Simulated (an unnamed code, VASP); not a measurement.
Sc5Al11N16: VASP beside the unnamed code

```
Al Sc N
1.0
     6.55233    0.00463    0.00903
    -3.27216    5.64156   -0.00387
     0.01396    0.00114   10.24088
Al Sc N
11 5 16
Direct
  0.33723 0.16660 0.75591
  0.17108 0.83256 0.99374
  0.33751 0.67044 0.24604
  0.33859 0.67230 0.75467
  0.66805 0.32872 0.99405
  0.82704 0.16405 0.24968
  0.66611 0.33316 0.50513
  0.82667 0.16274 0.75007
  0.66261 0.83831 0.99755
  0.66459 0.83250 0.50052
  0.83066 0.66708 0.75348
  0.16063 0.33425 0.99203
  0.34106 0.16578 0.24204
  0.16699 0.33510 0.49820
  0.16866 0.83199 0.50390
  0.83150 0.66461 0.24133
  0.15529 0.33958 0.20051
  0.35262 0.17535 0.44595
  0.16703 0.33392 0.70965
  0.34366 0.16019 0.94386
  0.17538 0.82057 0.18159
  0.35418 0.67842 0.43353
  0.16569 0.83280 0.70834
  0.34571 0.68638 0.93853
  0.68108 0.32400 0.17837
  0.81155 0.15709 0.44008
  0.66723 0.33430 0.69519
  0.81124 0.15477 0.93406
  0.65779 0.84422 0.18433
  0.81619 0.65768 0.44840
  0.66558 0.83260 0.69111
  0.83079 0.66795 0.94414
```

Alike in both runs: functional PBE; k mesh 4 × 4 × 3; no spin polarisation.

The unnamed code relaxed the structure, and its values are those at the end. VASP's run is a single point on that final structure, the one shown.

```csv
,VASP,unnamed code
version,VASP 6.6.1,unnamed code
potentials or method,"VASP PAW PBE potentials, release 64 (Al, Sc_sv, N)","scalar-relativistic, plane waves, PAW"
plane-wave cutoff (eV),520,420
occupations,"gaussian, width 0.01 eV",fixed
valence electrons in the cell,168,168
```

```tsv
	VASP	unnamed code	unnamed code less VASP
gap on the k mesh at the Fermi level (eV)	3.41	3.41	-0.005
least direct gap on the mesh (eV)	3.41	3.41	-0.005
pressure (GPa)	-0.6	-0.8	-0.15
rms of the force components (eV/Å)	0.026	0.000	-0.0254
```

The unnamed code's warnings: stress scf threshold loose.

Time and hardware:

|  | VASP | unnamed code |
| --- | --- | --- |
| wall time | not given | 78 s |
| run on | 1 core | 8 threads |
| processor | virtual AMD Turin | Intel Xeon 6975P-C (Granite Rapids) |
| launch command | `mpirun -np 1 vasp_std > vasp.out` | `dft run input.yaml --threads 8 --pin off --max-ram 20480MiB --backend cpu --events-out ev --progress --plain --runs-dir out` |

Each run was timed once on a host shared with other jobs, which can slow it. The unnamed code's time covers its whole relaxation, of 5 steps. The unnamed code was a development build.
